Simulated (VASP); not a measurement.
# Al in VASP: single point with PBEsol

Aim: the single point of Al with PBEsol.

Everything below comes from runs of VASP 6.6.1. Logs are shortened: lines on timing, memory, paths and dates and some standing lists are left out, and cuts for length are marked.

## (1) The cell of the first run

The cell holds a slab with vacuum, 3 atoms: a = 2.926 Å, b = 2.926 Å, c = 24.103 Å, α = 90.00°, β = 90.00°, γ = 120.00°.

## (2) Single point, PBEsol

INCAR

```
SYSTEM = Al
PREC = Accurate
ENCUT = 400
EDIFF = 1E-6
ISMEAR = 1
SIGMA = 0.1
LREAL = .FALSE.
LASPH = .TRUE.
NELM = 120
ALGO = Normal
ISIF = 2
LWAVE = .FALSE.
LCHARG = .FALSE.
LDIPOL = .TRUE.
IDIPOL = 3
DIPOL = 0.5 0.5 0.636
GGA = PS
NBANDS = 12
GGA_COMPAT = .FALSE.
NELMDL = -8
```

KPOINTS

```
Automatic mesh
0
G
  15 15 1
  0 0 0
```

POSCAR

```
Al
1.0
    2.9261087288      0.0000000000      0.0000000000
   -1.4630543644      2.5340844934      0.0000000000
    0.0000000000      0.0000000000     24.1027443464
Al
3
Direct
    0.3333333333      0.6666666667      0.5417503996
    1.0000000000      0.0000000000      0.6349030931
    0.6666666667      0.3333333333      0.7305808046
```

Potentials or basis: VASP PAW PBE potentials, release 64 (Al).

On the command line:

```sh
$ cat potpaw_PBE.64/Al/POTCAR > POTCAR
$ mpirun -np 1 vasp_std > vasp.out
```

OUTCAR:

```text
SYSTEM = Al
   PREC = Accurate
   ENCUT = 400
   EDIFF = 1E-6
   ISMEAR = 1
   LREAL = .FALSE.
   LASPH = .TRUE.
   NELM = 120
   ISIF = 2
   GGA = PS
   NELMDL = -8

 ion  position               nearest neighbor table
   1  0.333  0.667  0.542-   2 2.81   2 2.81   2 2.81
   2  0.000  0.000  0.635-   1 2.81   1 2.81   1 2.81   3 2.86   3 2.86   3 2.86
   3  0.667  0.333  0.731-   2 2.86   2 2.86   2 2.86

  LATTYP: Found a hexagonal cell.
 ALAT       =     2.9261087288
 C/A-ratio  =     8.2371321712

  Lattice vectors:

 A1 = (   2.9261087288,   0.0000000000,   0.0000000000)
 A2 = (  -1.4630543644,   2.5340844934,   0.0000000000)
 A3 = (   0.0000000000,   0.0000000000,  24.1027443464)

Analysis of symmetry for initial positions (statically):
=====================================================================
 Subroutine PRICEL returns:
 Original cell was already a primitive cell.

 Routine SETGRP: Setting up the symmetry group for a
 hexagonal supercell.

 Subroutine GETGRP returns: Found  6 space group operations
 (whereof  6 operations were pure point group operations)
 out of a pool of 24 trial point group operations.

The static configuration has the point symmetry C_3v.

Analysis of symmetry for dynamics (positions and initial velocities):
=====================================================================
 Subroutine PRICEL returns:
 Original cell was already a primitive cell.

 Routine SETGRP: Setting up the symmetry group for a
 hexagonal supercell.

 Subroutine GETGRP returns: Found  6 space group operations
 (whereof  6 operations were pure point group operations)
 out of a pool of 24 trial point group operations.

The dynamic configuration has the point symmetry C_3v.

 Subroutine INISYM returns: Found  6 space group operations
 (whereof  6 operations are pure point group operations),
 and found     1 'primitive' translations

----------------------------------------------------------------------------------------

                                     Primitive cell

  volume of cell :     178.7220

  direct lattice vectors                    reciprocal lattice vectors
     2.926108729  0.000000000  0.000000000     0.341750800  0.197309917  0.000000000
    -1.463054364  2.534084493  0.000000000     0.000000000  0.394619833  0.000000000
     0.000000000  0.000000000 24.102744346     0.000000000  0.000000000  0.041489051

  length of vectors
     2.926108729  2.926108729 24.102744346     0.394619833  0.394619833  0.041489051

  position of ions in fractional coordinates (direct lattice)
     0.333333333  0.666666667  0.541750400
     0.000000000  0.000000000  0.634903093
     0.666666667  0.333333333  0.730580805

  ion indices of the primitive-cell ions
   primitive index   ion index
                 1           1
                 2           2
                 3           3

----------------------------------------------------------------------------------------

 KPOINTS: Automatic mesh

Automatic generation of k-mesh.
 Grid dimensions read from file:
 generate k-points for:   15   15    1

 Generating k-lattice:

  Cartesian coordinates                     Fractional coordinates (reciprocal lattice)
     0.022783387  0.013153994  0.000000000     0.066666667  0.000000000  0.000000000
     0.000000000  0.026307989  0.000000000     0.000000000  0.066666667  0.000000000
     0.000000000  0.000000000  0.041489051     0.000000000  0.000000000  1.000000000

  Length of vectors
     0.026307989  0.026307989  0.041489051

  Shift w.r.t. Gamma in fractional coordinates (k-lattice)
     0.000000000  0.000000000  0.000000000

 Subroutine IBZKPT returns following result:
 ===========================================

 Found     27 irreducible k-points:

 Following reciprocal coordinates:
            Coordinates               Weight
  0.000000  0.000000  0.000000      1.000000
  0.066667 -0.000000  0.000000      6.000000
  0.133333  0.000000  0.000000      6.000000
  0.200000  0.000000  0.000000      6.000000
  0.266667  0.000000  0.000000      6.000000
  0.333333 -0.000000  0.000000      6.000000
[... 16 lines left out ...]
  0.333333  0.200000  0.000000     12.000000
  0.400000  0.200000  0.000000      6.000000
 [... further k-points ...]
   k-points           NKPTS =     27   k-points in BZ     NKDIM =     27   number of bands    NBANDS=     12
   number of dos      NEDOS =    301   number of ions     NIONS =      3
   total plane-waves  NPLWV =  64000
   dimension x,y,z NGX =    20 NGY =   20 NGZ =  160
   dimension x,y,z NGXF=    40 NGYF=   40 NGZF=  320
   ions per type =               3
   NGX,Y,Z   is equivalent  to a cutoff of  11.36, 11.36, 11.04 a.u.
   NGXF,Y,Z  is equivalent  to a cutoff of  22.73, 22.73, 22.07 a.u.
 SYSTEM =  Al
   PREC   = accura    normal or accurate (medium, high low for compatibility)
   ISTART =      0    job   : 0-new  1-cont  2-samecut
   ICHARG =      2    charge: 1-file 2-atom 10-const
   ISPIN  =      1    spin polarized calculation?
   LNONCOLLINEAR =      F non collinear calculations
   LSORBIT =      F    spin-orbit coupling
   LASPH  =      T    aspherical Exc in radial PAW
   ENCUT  =  400.0 eV  29.40 Ry    5.42 a.u.   4.77  4.77 39.31*2*pi/ulx,y,z
   NELM   =    120;   NELMIN=  2; NELMDL= -8     # of ELM steps
   EDIFF  = 0.1E-05   stopping-criterion for ELM
   LREAL  =      F    real-space projection
[... 7 lines left out ...]
   TEBEG  =    0.0;   TEEND  =   0.0 temperature during run
   PSTRESS=    0.0 pullay stress
   NELECT =       9.0000    total number of electrons
   NUPDOWN=      -1.0000    fix difference up-down
   EMIN   =  10.00;   EMAX   =-10.00  energy-range for DOS
   EFERMI =   0.00;   METHOD = LEGACY
   ISMEAR =     1;   SIGMA  =   0.10  broadening in eV -4-tet -1-fermi 0-gaus
   EFERMI_NEDOS =   21; number of points for ismear=-14 and -15
   IALGO  =     38    algorithm
   IMIX   =      4    mixing-type and parameters
     AMIX     =   0.40;   BMIX     =  1.00
     AMIX_MAG =   1.60;   BMIX_MAG =  1.00
  volume/ion in A,a.u.               =      59.57       402.03
  Fermi-wavevector in a.u.,A,eV,Ry     =   0.604546  1.142427  4.972608  0.365476
  Thomas-Fermi vector in A             =   1.657940
   LORBIT       =      0    0 simple, 1 ext, 2 COOP (PROOUT), +10 PAW based schemes
   GGA     = PS    functional components
   LHFCALC =     F    Hartree Fock is set to
   AEXX    =    0.0000 exact exchange contribution
   IVDW    =     0    specifies the selected vdW correction
   LEPSILON=     F    determine dielectric tensor
   LRPA    =     F    only Hartree local field effects (RPA)
 non-spin polarized calculation
 Methfessel and Paxton  Order N= 1 SIGMA  =   0.10
  energy-cutoff  :      400.00
  volume of cell :      178.72
 maximum number of plane-waves:      3283
 NGX is ok and might be reduce to    20

 dipolmoment           0.000000      0.000000      0.000337 electrons x Angstroem

 number of electron       9.0000000 magnetization

 dipolmoment           0.000000      0.000000     -0.000820 electrons x Angstroem

 Free energy of the ion-electron system (eV)
  ---------------------------------------------------
  ext. energy  EPLUGINS =         0.00000000
  ---------------------------------------------------
  free energy    TOTEN  =       -11.35274446 eV

  energy without entropy =      -11.35062240  energy(sigma->0) =      -11.35203711

 E-fermi :  -0.6343     XC(G=0):  -3.6397

 val. band max:       -0.6787683525   @ k =   0.4000   0.2000   0.0000
 cond. band min:      -0.6172837021   @ k =   0.3333   0.2667   0.0000
 fundamental gap:      0.0614846504
 Fermi energy:        -0.6342818797

 k-point     1 :       0.0000    0.0000    0.0000
  band No.  band energies     occupation
      1     -11.0459      2.00000
      2      -9.2823      2.00000
      3      -6.5056      2.00000
      4      -3.4675      2.00000
      5       0.1079     -0.00000
      6       2.5263      0.00000
      7       3.2675      0.00000
      8       3.9691      0.00000
      9       4.0992      0.00000
     10       5.7375      0.00000
     11       5.8057      0.00000
     12       8.1396      0.00000

 k-point     2 :       0.0667   -0.0000    0.0000
  band No.  band energies     occupation
      1     -10.9439      2.00000
      2      -9.1811      2.00000
      3      -6.4045      2.00000
      4      -3.3714      2.00000
      5       0.2037     -0.00000
      6       2.6250      0.00000
      7       3.3703      0.00000
      8       4.0708      0.00000
      9       4.1986      0.00000
     10       5.8283      0.00000
     11       5.9033      0.00000
     12       7.7478      0.00000

 k-point     3 :       0.1333    0.0000    0.0000
  band No.  band energies     occupation
      1     -10.6381      2.00000
      2      -8.8777      2.00000
      3      -6.1020      2.00000
      4      -3.0835      2.00000
      5       0.4875     -0.00000
      6       2.9139      0.00000
      7       3.6769      0.00000
      8       4.3688      0.00000
      9       4.4804      0.00000
     10       5.4155      0.00000
     11       6.1540      0.00000
     12       6.2402      0.00000
[... 286 lines left out ...]
 k-point    23 :       0.3333    0.2000    0.0000
  band No.  band energies     occupation
      1      -6.1297      2.00000
      2      -4.4230      2.00000
      3      -3.2285      2.00000
      4      -1.7846      2.00000
      5      -1.3268      2.00000
      6      -0.3261     -0.00012
      7       1.1502     -0.00000
      8       1.2432     -0.00000
      9       1.7632      0.00000
     10       3.8850      0.00000
     11       4.3105      0.00000
     12       5.1905      0.00000

 k-point    24 :       0.4000    0.2000    0.0000
  band No.  band energies     occupation
      1      -4.7723      2.00000
      2      -4.7473      2.00000
      3      -3.2978      2.00000
      4      -2.7846      2.00000
      5      -0.6788      1.67666
      6      -0.4268     -0.01248
      7       0.1954     -0.00000
      8       1.4005      0.00000
      9       2.5564      0.00000
     10       2.6871      0.00000
     11       4.1359      0.00000
     12       5.8802      0.00000

 [... further k-points ...]

------------------------ aborting loop because EDIFF is reached ----------------------------------------

 vacuum level on the upper side and lower side of the slab       (xc-potential included)        -0.177        -0.160

  FORCE on cell =-STRESS in cart. coord.  units (eV):
  Direction    XX          YY          ZZ          XY          YZ          ZX
  --------------------------------------------------------------------------------------
  -------------------------------------------------------------------------------------
  Total       -2.6464009     -2.6464009      0.2419416      0.0000000      0.0000000      0.0000000
  in kB      -23.7240138    -23.7240138      2.1689181      0.0000000      0.0000000      0.0000000
  external PRESSURE =     -15.0930365 kB  Pullay stress =       0.0000000 kB

 VOLUME and BASIS-vectors are now :
 -----------------------------------------------------------------------------
  energy-cutoff  :      400.00
  volume of cell :      178.72
      direct lattice vectors                 reciprocal lattice vectors
     2.926108729  0.000000000  0.000000000     0.341750800  0.197309917  0.000000000
    -1.463054364  2.534084493  0.000000000     0.000000000  0.394619833  0.000000000
     0.000000000  0.000000000 24.102744346     0.000000000  0.000000000  0.041489051

 POSITION                                       TOTAL-FORCE (eV/Angst)
 -----------------------------------------------------------------------------------
     -0.00000      1.68939     13.05767        -0.000000     -0.000000     -0.144647
      0.00000      0.00000     15.30291        -0.000000      0.000000      0.177420
      1.46305      0.84469     17.60900         0.000000      0.000000     -0.032773
 -----------------------------------------------------------------------------------
    total drift:                                0.000000     -0.000000      0.000009

  FREE ENERGIE OF THE ION-ELECTRON SYSTEM (eV)
  ---------------------------------------------------
  free  energy   TOTEN  =       -11.3527444637 eV

  energy  without entropy=      -11.3506223970  energy(sigma->0) =      -11.35203711

 vacuum level on the upper side and lower side of the slab         3.286         3.303
```

Wall time 72 s (1 thread of Intel Xeon 8481C, shared host); peak memory 0.23 GiB.

What came out:

```yaml
Free_energy: -11.3527 eV
Largest_force: 0.177 eV/Å
Band_gap_on_the_k_mesh: zero (an odd number of electrons rules out a gap without spin polarisation)
```

Forces on the atoms (eV/Å):
```
Al   0.000  0.000 -0.145
Al   0.000  0.000  0.177
Al   0.000  0.000 -0.033
```

Levels at points of the mesh, in eV from the Fermi level:
```csv
k point,band 2,band 3,band 4,band 5,band 6,band 7
"(0.00, 0.00, 0.00)",-8.65,-5.87,-2.83,0.74,3.16,3.90
```

Caveat: the PAW data sets were made with another functional, which shifts forces and pressure a little.

The gap in the log of VASP goes by the Fermi energy; the results here count the filled bands.